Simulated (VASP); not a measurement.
# MgO (Fm-3m) in VASP: notebook, part 2 of 2

VASP 6.6.1. The steps go on from the part before.

## 3. Vibrations by perturbation theory, PBEsol

Contents of INCAR:

```
SYSTEM = MgO
ALGO = Normal
EDIFF = 1E-8
ENCUT = 520
GGA = PS
IBRION = 8
ISIF = 2
ISMEAR = 0
LASPH = .True.
LCHARG = .False.
LEPSILON = .True.
LREAL = .False.
LWAVE = .False.
NELM = 80
NSW = 1
PREC = Accurate
SIGMA = 0.01
```

Contents of KPOINTS:

```
k-points
0
Gamma
  8 8 8
  0 0 0
```

Contents of POSCAR:

```
MgO
1.0
    0.0000000000      2.0970013927      2.0970013927
    2.0970013927      0.0000000000      2.0970013927
    2.0970013927      2.0970013927      0.0000000000
Mg O
1 1
Direct
    0.0000000000      0.0000000000      0.0000000000
    0.5000000000      0.5000000000      0.5000000000
```

Potentials or basis: VASP PAW PBE potentials, release 64 (Mg, O).

Run with:

```bash
> cat potpaw_PBE.64/Mg/POTCAR potpaw_PBE.64/O/POTCAR > POTCAR
> mpirun -np 1 vasp_std > vasp.out
```

OUTCAR:

```text
SYSTEM = MgO
   EDIFF = 1E-8
   ENCUT = 520
   GGA = PS
   IBRION = 8
   ISIF = 2
   ISMEAR = 0
   LASPH = .True.
   LEPSILON = .True.
   LREAL = .False.
   NELM = 80
   NSW = 1
   PREC = Accurate

 ion  position               nearest neighbor table
   1  0.000  0.000  0.000-   2 2.10   2 2.10   2 2.10   2 2.10   2 2.10   2 2.10
   2  0.500  0.500  0.500-   1 2.10   1 2.10   1 2.10   1 2.10   1 2.10   1 2.10
[... 595 lines left out ...]
      0.000000  0.000000  0.000000    -0.431918   -0.392199    0.236726
      2.097001  2.097001  2.097001     0.532964    0.483952   -0.292108
[... 21 lines left out ...]
   6 f/i=    0.006931 THz     0.043548 2PiTHz    0.231189 cm-1     0.028664 meV
             X         Y         Z           dx          dy          dz
      0.000000  0.000000  0.000000     0.311771   -0.639231   -0.312681
      2.097001  2.097001  2.097001     0.252662   -0.518038   -0.253399

--------------------------------------------------------------------------------------------------------

 MACROSCOPIC STATIC DIELECTRIC TENSOR IONIC CONTRIBUTION
 ------------------------------------------------------
           6.529953    -0.000000     0.000000
          -0.000000     6.529953     0.000000
           0.000000     0.000000     6.529953
 ------------------------------------------------------

 ELASTIC MODULI CONTR FROM IONIC RELAXATION (kBar)
 Direction    XX          YY          ZZ          XY          YZ          ZX
 --------------------------------------------------------------------------------
 XX           0.0000      0.0000      0.0000      0.0000      0.0000      0.0000
 YY           0.0000      0.0000      0.0000      0.0000      0.0000      0.0000
 ZZ           0.0000      0.0000      0.0000      0.0000      0.0000      0.0000
 XY           0.0000      0.0000      0.0000      0.0000      0.0000      0.0000
 YZ           0.0000      0.0000      0.0000      0.0000      0.0000      0.0000
 ZX           0.0000      0.0000      0.0000      0.0000      0.0000      0.0000
 --------------------------------------------------------------------------------

 PIEZOELECTRIC TENSOR IONIC CONTR  for field in x, y, z        (C/m^2)
          XX          YY          ZZ          XY          YZ          ZX
  --------------------------------------------------------------------------------
  x     0.00000     0.00000     0.00000     0.00000     0.00000     0.00000
  y     0.00000     0.00000     0.00000     0.00000     0.00000     0.00000
  z     0.00000     0.00000     0.00000     0.00000     0.00000     0.00000
```

stdout:

```text
POSCAR found type information on POSCAR MgO
 POSCAR found :  2 types and       2 ions
 scaLAPACK will be used
 -----------------------------------------------------------------------------
|                                                                             |
|                                                                             |
[... 39 lines left out ...]
 first order change of Fermi-energy   0.46848E-04
 force on displaced ion       1 direction 1 :  -5.770   0.000   0.000
 Born effective charge ion    1 direction 1 :   1.960   0.000   0.000
 Linear response progress:
 first order change of Fermi-energy   0.11143E-02
 force on displaced ion       2 direction 1 :  -5.784   0.000   0.000
 Born effective charge ion    2 direction 1 :  -1.961   0.000   0.000
 Born effective charges drift removed
 Linear response finished
```

It took 63 s on 1 thread of Intel Xeon Platinum 8488C (Sapphire Rapids), shared host; peak memory 0.17 GiB.

What came out:

* Electronic dielectric tensor (diagonal): 3.15
* Born charges (mean of the diagonal): Mg +1.96; O -1.96 e
* Highest phonon frequency at Γ, LO-TO splitting left out: 404 cm⁻¹

Phonon frequencies in cm⁻¹ (negative: imaginary):
| q point | frequencies |
| --- | --- |
| (0.000, 0.000, 0.000) | 0 0 0 404 404 404 |

Electronic dielectric tensor:
```
3.15 0.00 0.00
0.00 3.15 0.00
0.00 0.00 3.15
```

Born effective charge tensors (e):
atom 1, Mg
```
1.96 0.00 0.00
0.00 1.96 0.00
0.00 0.00 1.96
```
atom 2, O
```
-1.96  0.00  0.00
 0.00 -1.96  0.00
 0.00  0.00 -1.96
```

Caveat: the cell wasn't relaxed at this level first, which shifts response properties; the PAW data sets were made with another functional, which shifts forces and pressure a little.

## 4. Elastic constants, PBEsol

Contents of INCAR:

```
SYSTEM = MgO
  ALGO = Normal
  EDIFF = 1E-8
  ENCUT = 600
  GGA = PS
  IBRION = 6
  ISIF = 3
  ISMEAR = 0
  LASPH = .True.
  LCHARG = .False.
  LREAL = .False.
  LWAVE = .False.
  NBANDS = 11
  NELM = 80
  NFREE = 2
  NSW = 1
  POTIM = 0.015
  PREC = Accurate
  SIGMA = 0.01
```

KPOINTS is that of step 3.

POSCAR is that of step 3.

Run with:

```bash
> cat potpaw_PBE.64/Mg/POTCAR potpaw_PBE.64/O/POTCAR > POTCAR
> mpirun -np 1 vasp_std > vasp.out
```

It took 1.9 min on 1 thread of Intel Xeon Platinum 8488C (Sapphire Rapids), shared host; peak memory 0.21 GiB.

It converged, with:

- Elastic constants C11, C12, C44: 315, 94, 148 GPa
- Voigt bulk modulus: 167 GPa
- Highest phonon frequency at Γ, LO-TO splitting left out: 404 cm⁻¹

Phonon frequencies in cm⁻¹ (negative: imaginary):
```tsv
q point	frequencies
(0.000, 0.000, 0.000)	0 0 0 404 404 404
```

Elastic tensor in Voigt notation (GPa, in the Cartesian axes of the cell as first typed):
```
315  94  94   0   0   0
 94 315  94   0   0   0
 94  94 315   0   0   0
  0   0   0 148   0   0
  0   0   0   0 148   0
  0   0   0   0   0 148
```

Clamped-ion elastic tensor (GPa):
```
315  94  94   0   0   0
 94 315  94   0   0   0
 94  94 315   0   0   0
  0   0   0 148   0   0
  0   0   0   0 148   0
  0   0   0   0   0 148
```

On the elastic constants: the cell is under a pressure of 1.6 GPa, the mean of the first three numbers on OUTCAR's first "in kB" line. VASP's IBRION = 6 tables leave the pressure out of the nine constants of the upper-left block (C11, C12, …, C33). This is a convention, and it matters only for a stressed cell: the moduli and the test of stability need the slopes of stress against strain, which include it. So 1.6 GPa was added to those nine, and the others, such as C44, are unchanged. That makes C11 315 GPa in place of 314, and the Voigt bulk modulus 167 GPa in place of 166.

Caveat: the cell is under stress, which shifts elastic constants; the PAW data sets were made with another functional, which shifts forces and pressure a little.

## 5. Vibrations by perturbation theory, LDA

Contents of INCAR:

```
SYSTEM = MgO
ALGO = Normal
EDIFF = 1E-8
ENCUT = 520
GGA = CA
IBRION = 8
ISIF = 2
ISMEAR = -1
LASPH = .True.
LCHARG = .False.
LREAL = .False.
LWAVE = .False.
NELM = 60
NSW = 1
PREC = Accurate
SIGMA = 0.05
```

KPOINTS is that of step 4.

POSCAR is that of step 4.

Potentials or basis: VASP PAW LDA potentials, release 64 (Mg, O).

Run with:

```bash
> cat potpaw_LDA.64/Mg/POTCAR potpaw_LDA.64/O/POTCAR > POTCAR
> mpirun -np 1 vasp_std > vasp.out
```

OUTCAR:

```text
SYSTEM = MgO
   EDIFF = 1E-8
   ENCUT = 520
   GGA = CA
   IBRION = 8
   ISIF = 2
   ISMEAR = -1
   LASPH = .True.
   LREAL = .False.
   NELM = 60
   NSW = 1
   PREC = Accurate

 ion  position               nearest neighbor table
   1  0.000  0.000  0.000-   2 2.10   2 2.10   2 2.10   2 2.10   2 2.10   2 2.10
   2  0.500  0.500  0.500-   1 2.10   1 2.10   1 2.10   1 2.10   1 2.10   1 2.10

  LATTYP: Found a face centered cubic cell.
[... 523 lines left out ...]
               1X          1Y          1Z          2X          2Y          2Z
  1X    -5.404292    0.000000    0.000000    5.404292    0.000000    0.000000
  1Y     0.000000   -5.404292    0.000000    0.000000    5.404292    0.000000
  1Z     0.000000    0.000000   -5.404292    0.000000    0.000000    5.404292
  2X     5.416158    0.000000    0.000000   -5.416158    0.000000    0.000000
  2Y     0.000000    5.416158    0.000000    0.000000   -5.416158    0.000000
  2Z     0.000000    0.000000    5.416158    0.000000    0.000000   -5.416158

 Eigenvectors and eigenvalues of the dynamical matrix
 ----------------------------------------------------

   1 f  =   11.707905 THz    73.562935 2PiTHz  390.533668 cm-1    48.419982 meV
             X         Y         Z           dx          dy          dz
      0.000000  0.000000  0.000000     0.627742    0.048875    0.000000
      2.097001  2.097001  2.097001    -0.774542   -0.060304    0.000000
[... 21 lines left out ...]
   6 f/i=    0.006280 THz     0.039461 2PiTHz    0.209492 cm-1     0.025974 meV
             X         Y         Z           dx          dy          dz
      0.000000  0.000000  0.000000     0.734112   -0.254226    0.000000
      2.097001  2.097001  2.097001     0.594975   -0.206042    0.000000

--------------------------------------------------------------------------------------------------------

 ELASTIC MODULI CONTR FROM IONIC RELAXATION (kBar)
 Direction    XX          YY          ZZ          XY          YZ          ZX
 --------------------------------------------------------------------------------
 XX           0.0000      0.0000      0.0000      0.0000      0.0000      0.0000
 YY           0.0000      0.0000      0.0000      0.0000      0.0000      0.0000
 ZZ           0.0000      0.0000      0.0000      0.0000      0.0000      0.0000
 XY           0.0000      0.0000      0.0000      0.0000      0.0000      0.0000
 YZ           0.0000      0.0000      0.0000      0.0000      0.0000      0.0000
 ZX           0.0000      0.0000      0.0000      0.0000      0.0000      0.0000
 --------------------------------------------------------------------------------
```

stdout:

```text
POSCAR found type information on POSCAR MgO
 POSCAR found :  2 types and       2 ions
 scaLAPACK will be used
 LDA part: xc-table for (Slater(with rela. corr.)+CA(PZ))
 , standard interpolation
 POSCAR, INCAR and KPOINTS ok, starting setup
 FFT: planning ... GRIDC
 FFT: planning ... GRID_SOFT
 FFT: planning ... GRID
 WAVECAR not read
 entering main loop
 Linear response reoptimize wavefunctions to high precision
 Linear response DOF=           2
 Linear response progress:
 first order change of Fermi-energy   0.41899E-04
 force on displaced ion       1 direction 1 :  -5.404   0.000   0.000
 Linear response progress:
 first order change of Fermi-energy   0.10112E-02
 force on displaced ion       2 direction 1 :  -5.416   0.000   0.000
 Linear response finished
```

Wall time 41 s (1 thread of Intel Xeon 8259CL, shared host); peak memory 0.16 GiB.

Results:

```
Highest phonon frequency at Γ, LO-TO splitting left out : 391 cm⁻¹
```

Phonon frequencies in cm⁻¹ (negative: imaginary):
```
              q point        frequencies
(0.000, 0.000, 0.000)  0 0 0 391 391 391
```

Caveat: the cell wasn't relaxed at this level first, which shifts response properties.

## 6. Elastic constants, PBE

Contents of INCAR:

```
SYSTEM = MgO
  PREC = Accurate
  ENCUT = 600
  EDIFF = 1E-8
  ISMEAR = -1
  SIGMA = 0.05
  LREAL = .False.
  LASPH = .True.
  NELM = 80
  ALGO = Normal
  ISIF = 3
  LWAVE = .False.
  LCHARG = .False.
  GGA = PE
  IBRION = 6
  NFREE = 2
  POTIM = 0.015
  NSW = 1
```

Contents of KPOINTS:

```
regular mesh
0
Gamma
  8 8 8
  0 0 0
```

POSCAR is that of step 5.

Potentials or basis: VASP PAW PBE potentials, release 64 (Mg, O).

Run with:

```bash
> cat potpaw_PBE.64/Mg/POTCAR potpaw_PBE.64/O/POTCAR > POTCAR
> mpirun -np 1 vasp_std > vasp.out
```

It took 77 s on 1 thread of Intel Xeon Platinum 8488C (Sapphire Rapids), shared host; peak memory 0.19 GiB.

It converged, with:

| Item | Value |
| --- | --- |
| Elastic constants C11, C12, C44 | 328, 100, 149 GPa |
| Voigt bulk modulus | 176 GPa |
| Highest phonon frequency at Γ, LO-TO splitting left out | 408 cm⁻¹ |

Phonon frequencies in cm⁻¹ (negative: imaginary):
| q point | frequencies |
| --- | --- |
| (0.000, 0.000, 0.000) | 0 0 0 408 408 408 |

Elastic tensor in Voigt notation (GPa, in the Cartesian axes of the cell as first typed):
```
328 100 100   0   0   0
100 328 100   0   0   0
100 100 328   0   0   0
  0   0   0 149   0   0
  0   0   0   0 149   0
  0   0   0   0   0 149
```

Clamped-ion elastic tensor (GPa):
```
328 100 100   0   0   0
100 328 100   0   0   0
100 100 328   0   0   0
  0   0   0 149   0   0
  0   0   0   0 149   0
  0   0   0   0   0 149
```

On the elastic constants: here the cell is under a pressure of 5.9 GPa, so 5.9 GPa was added to the nine constants of the upper-left block (C11, C12, …, C33). That makes C11 328 GPa in place of 322, and the Voigt bulk modulus 176 GPa in place of 170.

Caveat: the cell is under stress, which shifts elastic constants.
